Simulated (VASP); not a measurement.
# InGa7Ag8S16 (P1) in VASP: a series of runs, part 2 of 2

VASP 6.6.1. The steps go on from the part before.

**3. Single point, PBEsol**

INCAR

```
SYSTEM = InGa7Ag8S16
PREC = Accurate ; ENCUT = 500
EDIFF = 1E-6 ; ISMEAR = -1
SIGMA = 0.05 ; LREAL = Auto
LASPH = .True. ; NELM = 120
ALGO = Normal ; ISIF = 2
LWAVE = .False. ; LCHARG = .False.
GGA = PS ; ISYM = -1
NBANDS = 326 ; GGA_COMPAT = .False.
```

KPOINTS

```
explicit points
1
Reciprocal
  0.25000000   0.25000000   0.25000000 1
```

POSCAR

```
InGa7Ag8S16
1.0
   11.3404540000     -0.0000180000     -0.0000380000
   -0.0000180000     11.3404540000     -0.0000380000
   -0.0000350000     -0.0000350000     10.5953950000
Ag Ga In S
16 14 2 32
Direct
    0.0031960000      0.9994500000      0.9995260000
    0.0012640000      0.5007920000      0.9998610000
    0.5007230000      0.9967750000      0.0007900000
    0.5001690000      0.4987360000      0.9994060000
    0.0018390000      0.2527090000      0.2504290000
    0.9989880000      0.7507690000      0.2522820000
    0.4982110000      0.2510820000      0.2481570000
    0.5032690000      0.7501070000      0.2513060000
    0.2503350000      0.0023950000      0.7490740000
    0.2469070000      0.5003120000      0.7503970000
    0.7502610000      0.0000920000      0.7526990000
    0.7517790000      0.4965490000      0.7498410000
    0.2476560000      0.2506870000      0.5013180000
    0.2515940000      0.7487430000      0.5002610000
    0.7534390000      0.2470010000      0.4984310000
    0.7514450000      0.7496160000      0.4975040000
    0.0005330000      0.9996570000      0.4992820000
    0.4985840000      0.9955150000      0.5017500000
    0.4988550000      0.5008880000      0.5026160000
    0.2508640000      0.9988680000      0.2495840000
    0.2525270000      0.5013300000      0.2464630000
    0.7488370000      0.0007600000      0.2501760000
    0.7480070000      0.4984070000      0.2503820000
    0.2474330000      0.2487590000      0.0007290000
    0.2476250000      0.7512230000      0.0003590000
    0.7466370000      0.7505330000      0.0028260000
    0.9976300000      0.2522450000      0.7511050000
    0.9999580000      0.7508970000      0.7518490000
    0.4981570000      0.2496280000      0.7503480000
    0.4991540000      0.7487150000      0.7502040000
    0.0003100000      0.4977210000      0.5014230000
    0.7514550000      0.2507780000      0.9978000000
    0.1390090000      0.1266450000      0.1251970000
    0.1399240000      0.6266610000      0.1293030000
    0.6381180000      0.1264420000      0.1243810000
    0.6383260000      0.6248490000      0.1242240000
    0.1115260000      0.1239570000      0.6279940000
    0.1122000000      0.6250060000      0.6234250000
    0.6088930000      0.1280340000      0.6276740000
    0.6098730000      0.6280040000      0.6240230000
    0.3596110000      0.3749590000      0.1229650000
    0.3591320000      0.8763450000      0.1242290000
    0.8637320000      0.3746370000      0.1236450000
    0.8610900000      0.8774200000      0.1219970000
    0.3737860000      0.1085070000      0.3742520000
    0.3759080000      0.6111380000      0.3753840000
    0.8750710000      0.1137610000      0.3735750000
    0.8751900000      0.6104140000      0.3748760000
    0.1218800000      0.3890580000      0.3718240000
    0.1247420000      0.8897960000      0.3728060000
    0.6239720000      0.3903250000      0.3788510000
    0.6260910000      0.8878030000      0.3769310000
    0.1262430000      0.3608370000      0.8777000000
    0.1236940000      0.8623260000      0.8741840000
    0.6237870000      0.3612380000      0.8741670000
    0.6281090000      0.8609950000      0.8708940000
    0.3908250000      0.3739520000      0.6249010000
    0.3879380000      0.8749320000      0.6238820000
    0.8903860000      0.3737730000      0.6254740000
    0.8899250000      0.8761240000      0.6255560000
    0.3785640000      0.1414090000      0.8733330000
    0.3744510000      0.6368120000      0.8739470000
    0.8740570000      0.1414080000      0.8737310000
    0.8766240000      0.6369860000      0.8743430000
```

Potentials or basis: VASP PAW PBE potentials, release 64 (Ag, Ga_d, In_d, S).

Run with:

```sh
cat potpaw_PBE.64/Ag/POTCAR potpaw_PBE.64/Ga_d/POTCAR potpaw_PBE.64/In_d/POTCAR potpaw_PBE.64/S/POTCAR > POTCAR
mpirun -np 1 vasp_std > vasp.out
```

Run time: 10 min. Hardware: 1 thread of Intel Xeon 6975P-C (Granite Rapids), shared host; peak memory 1.2 GiB.

Results (log left out):

* Free energy: -276.8025 eV
* Pressure: 0.4 GPa
* Largest force: 2.455 eV/Å
* Band gap on the k mesh: 1.77 eV

Forces on the atoms (eV/Å):
```
Ag  -0.061  0.178  0.036
Ag   0.129  0.126  0.083
Ag   0.071  0.069 -0.049
Ag   0.004  0.070  0.037
Ag  -0.065 -0.159 -0.039
Ag  -0.072  0.091 -0.034
Ag   0.033  0.048  0.157
Ag  -0.111  0.092  0.002
Ag   0.142 -0.021  0.121
Ag   0.143 -0.071 -0.004
Ag   0.052  0.156 -0.157
Ag  -0.106  0.233  0.018
Ag   0.063  0.021 -0.027
Ag  -0.041  0.119 -0.045
Ag  -0.193  0.114  0.133
Ag   0.096  0.035  0.137
Ga   0.028  0.218  0.047
Ga   0.224  0.570 -0.096
Ga   0.079  0.090 -0.012
Ga  -0.118  0.224  0.000
Ga  -0.093 -0.199  0.398
Ga   0.026  0.069 -0.034
Ga   0.302  0.081  0.015
Ga   0.374 -0.007 -0.141
Ga   0.169 -0.127 -0.113
Ga   0.438 -0.032 -0.330
Ga   0.436 -0.234  0.047
Ga   0.062 -0.168 -0.204
Ga   0.284  0.337 -0.063
Ga  -0.031  0.123  0.049
In   0.064  0.427 -0.178
In  -0.379  0.228  0.375
S    0.155 -0.285  0.076
S    0.067  0.053 -0.321
S   -0.772 -1.295  1.160
S    0.111 -0.186  0.060
S   -0.494  0.157 -0.170
S    0.633  1.403  1.271
S   -0.122 -0.477 -0.390
S   -0.060 -0.268  0.026
S   -0.133 -0.074 -0.015
S   -0.036 -0.286 -0.068
S    0.484  1.394  1.307
S   -0.355 -0.097  0.148
S    0.131 -0.131  0.147
S   -0.077 -0.292 -0.142
S    0.102 -0.572 -0.065
S   -1.324  0.644 -1.194
S    1.800 -0.715 -1.248
S   -0.035  0.112  0.141
S    0.070  0.019 -0.216
S   -0.026  0.347 -0.114
S   -0.265 -0.234 -0.277
S    0.209 -0.300  0.014
S   -1.274  0.807 -1.189
S   -0.324 -0.365  0.180
S   -0.159  0.106 -0.058
S    0.113 -0.219  0.289
S   -1.182 -1.370  1.196
S    0.159 -0.110 -0.078
S   -0.507 -0.103  0.448
S   -0.149  0.490  0.149
S    1.602 -1.299 -1.331
S   -0.289  0.444  0.135
```

Stress tensor (GPa, compression positive):
```
 0.42 -0.15 -0.44
-0.15  0.44 -0.25
-0.44 -0.25  0.45
```

Levels at points of the mesh, in eV from the valence-band top:
```
           k point  band 285  band 286  band 287  band 288  band 289  band 290  band 291  band 292
(0.25, 0.25, 0.25)     -0.21     -0.19     -0.17      0.00      1.77      2.24      2.41      2.51
```

Caveat: the PAW data sets were made with another functional, which shifts forces and pressure a little; spin-orbit coupling is left out, which moves the levels of the heavy elements; a shifted mesh leaves out Γ, where band edges can lie. A k mesh can miss the band edges.

**4. Single point, PBEsol**

INCAR

```
SYSTEM = InGa7Ag8S16
ALGO = Normal
EDIFF = 1E-6
ENCUT = 500
GGA = PS
GGA_COMPAT = .False.
ISIF = 2
ISMEAR = -1
ISYM = -1
LASPH = .True.
LCHARG = .False.
LREAL = Auto
LWAVE = .False.
NBANDS = 326
NELM = 120
PREC = Accurate
SIGMA = 0.05
```

KPOINTS is that of step 3.

POSCAR

```
InGa7Ag8S16
1.0
   11.3386026627     -0.0000179978     -0.0000380202
   -0.0000179971     11.3390425981     -0.0000380202
   -0.0000349941     -0.0000349955     10.6010684685
Ag Ga In S
16 14 2 32
Direct
    0.0027450000      0.9991980000      0.0110650000
    0.0026610000      0.5035240000      0.9987120000
    0.4992700000      0.9984090000      0.9986640000
    0.4984650000      0.5012320000      0.9972600000
    0.9977060000      0.2442080000      0.2515740000
    0.0033000000      0.7525180000      0.2447970000
    0.4987710000      0.2549490000      0.2581610000
    0.5013590000      0.7498760000      0.2513260000
    0.2498050000      0.0013310000      0.7520770000
    0.2534060000      0.4958290000      0.7590310000
    0.7470320000      0.9989880000      0.7444540000
    0.7533820000      0.5067570000      0.7503850000
    0.2530170000      0.2490150000      0.4970900000
    0.2523480000      0.7534170000      0.4991460000
    0.7486950000      0.2482230000      0.4986210000
    0.7481020000      0.7526320000      0.5108040000
    0.0012590000      0.9990400000      0.4982680000
    0.4986410000      0.9987670000      0.4999410000
    0.4980780000      0.5013750000      0.4985870000
    0.2515690000      0.9985950000      0.2491670000
    0.2537780000      0.4986400000      0.2448350000
    0.7462840000      0.9956170000      0.2534730000
    0.7480790000      0.5062340000      0.2492110000
    0.2510830000      0.2492980000      0.9986310000
    0.2509040000      0.7515430000      0.0001170000
    0.7482710000      0.7512220000      0.9982310000
    0.0019700000      0.2433690000      0.7489020000
    0.0038200000      0.7542000000      0.7538150000
    0.4961660000      0.2509250000      0.7447420000
    0.4985750000      0.7508860000      0.7492390000
    0.0009380000      0.5022590000      0.5000120000
    0.7494920000      0.2491380000      0.9997360000
    0.1439620000      0.1252760000      0.1264110000
    0.1432790000      0.6250240000      0.1234980000
    0.6312820000      0.1180200000      0.1353260000
    0.6376840000      0.6254040000      0.1204260000
    0.1119950000      0.1237290000      0.6202320000
    0.1191680000      0.6318190000      0.6360850000
    0.6062190000      0.1247420000      0.6227110000
    0.6057590000      0.6243820000      0.6257400000
    0.3622280000      0.3734100000      0.1213220000
    0.3601100000      0.8736550000      0.1252780000
    0.8654970000      0.3835370000      0.1332440000
    0.8553320000      0.8748390000      0.1248440000
    0.3751220000      0.1064930000      0.3741580000
    0.3733300000      0.6091570000      0.3731350000
    0.8725320000      0.1056290000      0.3751940000
    0.8671170000      0.6218260000      0.3690540000
    0.1316130000      0.3843750000      0.3641170000
    0.1251570000      0.8901550000      0.3725970000
    0.6263640000      0.3943300000      0.3760540000
    0.6232780000      0.8870690000      0.3792830000
    0.1225040000      0.3555690000      0.8756110000
    0.1258350000      0.8628640000      0.8794680000
    0.6176920000      0.3653780000      0.8632800000
    0.6239220000      0.8595200000      0.8723380000
    0.3872790000      0.3758620000      0.6213530000
    0.3897000000      0.8760860000      0.6259490000
    0.8846880000      0.3662560000      0.6327820000
    0.8943090000      0.8747060000      0.6254530000
    0.3756500000      0.1408680000      0.8735950000
    0.3744570000      0.6432910000      0.8750440000
    0.8819470000      0.1278200000      0.8689790000
    0.8763360000      0.6439860000      0.8752170000
```

Run with:

```sh
cat potpaw_PBE.64/Ag/POTCAR potpaw_PBE.64/Ga_d/POTCAR potpaw_PBE.64/In_d/POTCAR potpaw_PBE.64/S/POTCAR > POTCAR
mpirun -np 1 vasp_std > vasp.out
```

Wall time 11 min (1 thread of Intel Xeon 6975P-C (Granite Rapids), shared host); peak memory 1.2 GiB.

It converged, with:

* Free energy: -278.2965 eV
* Pressure: -0.1 GPa
* Largest force: 0.024 eV/Å
* Band gap on the k mesh: 1.80 eV

Forces on the atoms (eV/Å):
```
Ag   0.007  0.007  0.001
Ag   0.002  0.003  0.006
Ag   0.002  0.002  0.004
Ag   0.005  0.004  0.002
Ag  -0.003  0.001  0.006
Ag   0.003  0.006 -0.001
Ag   0.004  0.010  0.003
Ag   0.006  0.005  0.008
Ag   0.003  0.005  0.005
Ag  -0.003  0.000  0.001
Ag  -0.003  0.003  0.002
Ag   0.009  0.004  0.002
Ag   0.002  0.004  0.001
Ag  -0.003 -0.001  0.000
Ag   0.003  0.005  0.001
Ag   0.003  0.004  0.002
Ga  -0.002  0.004  0.005
Ga   0.000  0.005  0.002
Ga   0.005  0.001 -0.002
Ga   0.003  0.007  0.001
Ga   0.001 -0.001  0.002
Ga   0.000  0.004 -0.001
Ga   0.006  0.003  0.001
Ga   0.000  0.004 -0.002
Ga   0.001  0.005  0.002
Ga   0.003  0.003  0.002
Ga   0.001  0.002  0.000
Ga   0.007  0.003 -0.002
Ga   0.006  0.004  0.000
Ga   0.000  0.003 -0.002
In   0.000 -0.002  0.002
In   0.005  0.003 -0.005
S    0.010 -0.003 -0.002
S    0.010 -0.009  0.001
S    0.006 -0.009  0.007
S    0.008 -0.004 -0.002
S   -0.016  0.001 -0.001
S   -0.011  0.009  0.012
S   -0.016 -0.004 -0.001
S   -0.013 -0.008 -0.001
S   -0.016 -0.008 -0.003
S   -0.022 -0.008 -0.007
S   -0.008  0.002  0.003
S   -0.014 -0.009 -0.002
S   -0.003 -0.016 -0.003
S    0.002 -0.019  0.000
S   -0.002 -0.016 -0.003
S   -0.009 -0.011 -0.006
S    0.007  0.009 -0.004
S   -0.001  0.012 -0.003
S   -0.007  0.006 -0.001
S    0.000  0.009 -0.003
S    0.002 -0.016 -0.002
S   -0.006 -0.019 -0.002
S   -0.011 -0.020 -0.007
S   -0.002 -0.019 -0.003
S    0.011 -0.003 -0.005
S    0.019  0.000  0.000
S    0.006 -0.005  0.002
S    0.009  0.000 -0.001
S   -0.003  0.015 -0.002
S   -0.001  0.016 -0.001
S    0.006  0.010 -0.007
S   -0.006  0.007 -0.001
```

Stress tensor (GPa, compression positive):
```
-0.06 -0.11 -0.06
-0.11 -0.06 -0.05
-0.06 -0.05 -0.06
```

Levels at points of the mesh, in eV from the valence-band top:
| k point | band 284 | band 285 | band 286 | band 287 | band 288 | band 289 | band 290 | band 291 | band 292 | band 293 |
| --- | --- | --- | --- | --- | --- | --- | --- | --- | --- | --- |
| (0.25, 0.25, 0.25) | -0.22 | -0.18 | -0.17 | -0.16 | 0.00 | 1.80 | 2.31 | 2.47 | 2.59 | 2.62 |

Caveat: the PAW data sets were made with another functional, which shifts forces and pressure a little; spin-orbit coupling is left out, which moves the levels of the heavy elements; a shifted mesh leaves out Γ, where band edges can lie. A k mesh can miss the band edges.

**5. Overview**

| level | cell | cutoff (eV) | grid for exact exchange (PRECFOCK) | share of exact exchange | screening parameter | gap on the mesh (eV) | pressure (GPa) | largest force (eV/Å) |
| --- | --- | --- | --- | --- | --- | --- | --- | --- |
| HSE06 | a = 11.339, b = 11.339, c = 10.601 Å, 64 atoms, atomic positions A | 400 | Fast | 0.25 | 0.2079 1/Å | 3.00 | 1.9 | 0.42 |
| PBEsol | a = 11.340, b = 11.340, c = 10.595 Å, 64 atoms, atomic positions B | 500 | - | - | - | 1.77 | 0.4 | 2.45 |
| PBEsol | a = 11.339, b = 11.339, c = 10.601 Å, 64 atoms, atomic positions A | 500 | - | - | - | 1.80 | -0.1 | 0.02 |

Alike in all rows: task single point; potentials or basis VASP PAW PBE potentials, release 64 (Ag, Ga_d, In_d, S); no spin polarisation; k mesh 1 × 1 × 1, shifted; smearing fermi-dirac 0.05 eV.

Caveats: the PAW data sets were made with another functional, which shifts forces and pressure a little; spin-orbit coupling is left out, which moves the levels of the heavy elements; a shifted mesh leaves out Γ, where band edges can lie.

Absolute energies hang on the potentials; compare differences alone.
